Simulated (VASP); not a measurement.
Write the native input for VASP 6.6.1 that does the following.

- Task: relaxation of the atoms
- Functional: PBEsol
- Potentials or basis: VASP PAW PBE potentials, release 64 (B, P)
- Cutoff: 450 eV
- k mesh: 10 × 10 × 10
- Occupations: gaussian, width 0.05 eV
- Spin: no spin polarisation
- Dipole correction: no
- Further INCAR settings: ALGO = Normal; EDIFF = 1e-07; IBRION = 2; EDIFFG = -0.01; NSW = 50

The structure of BP lies in POSCAR:

```
BP
1.0
    0.0000000000      2.2599777129      2.2599777129
    2.2599777129      0.0000000000      2.2599777129
    2.2599777129      2.2599777129      0.0000000000
B P
1 1
Direct
    0.0000000000      0.0000000000      0.0000000000
    0.7500000000      0.7500000000      0.7500000000
```

The input as run:

INCAR

```
ALGO = Normal ; EDIFF = 1E-7
EDIFFG = -0.01 ; ENCUT = 450
GGA = PS ; GGA_COMPAT = False
IBRION = 2 ; ISIF = 2
ISMEAR = 0 ; LASPH = True
LCHARG = False ; LREAL = False
LWAVE = False ; NELM = 120
NELMIN = 4 ; NSW = 50
PREC = Accurate ; SIGMA = 0.05
```

KPOINTS

```
k-points
0
Gamma
  10 10 10
```

Potentials or basis: VASP PAW PBE potentials, release 64 (B, P).

Command:

```sh
$ cat potpaw_PBE.64/B/POTCAR potpaw_PBE.64/P/POTCAR > POTCAR
$ mpirun -np 1 vasp_std > vasp.out
```

Results of the run:

```json
{"Pressure after relaxing": "0.2 GPa", "Band gap on the k mesh": "1.12 eV (least direct gap 3.37 eV)"}
```

Caveat: the relaxation stopped at its first step, so nothing moved; the PAW data sets were made with another functional, which shifts forces and pressure a little.

Wall time 13 s on 1 thread of Intel Xeon 8259CL (shared host), peak memory 0.13 GiB.
